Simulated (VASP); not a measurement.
A run of VASP 6.6.1 is set up as follows.

The input INCAR:

```
SYSTEM = C
  PREC = Accurate
  ENCUT = 520
  EDIFF = 1E-6
  ISMEAR = 0
  SIGMA = 0.05
  LREAL = .False.
  LASPH = .True.
  NELM = 120
  ALGO = Normal
  ISIF = 2
  LWAVE = .False.
  LCHARG = .False.
  LDIPOL = .True.
  IDIPOL = 3
  DIPOL = 0.5 0.5 0.500
  GGA = PE
  NBANDS = 11
  GGA_COMPAT = .False.
  NELMDL = -8
```

File KPOINTS:

```
regular mesh
0
Gamma
  15 15 1
  0 0 0
```

File POSCAR:

```
C
1.0
    2.4911706240      0.0000000000      0.0000000000
   -1.2455853120      2.1574170450      0.0000000000
    0.0000000000      0.0000000000     20.0000000000
C
2
Direct
    0.0000000000      0.0000000000      0.5000000000
    0.6666666667      0.3333333333      0.5000000000
```

Potentials or basis: VASP PAW PBE potentials, release 64 (C).

Run with:

```console
$ cat potpaw_PBE.64/C/POTCAR > POTCAR
$ mpirun -np 1 vasp_std > vasp.out
```

(1) Predict the band gap on the k mesh.

## Answers

(1) zero (filled and empty bands touch).

Time and hardware: the PBE single point behind this (2 atoms in its input) took 63 s on one MPI rank of Intel Xeon 8481C. The host was shared with other jobs, which can slow a run.
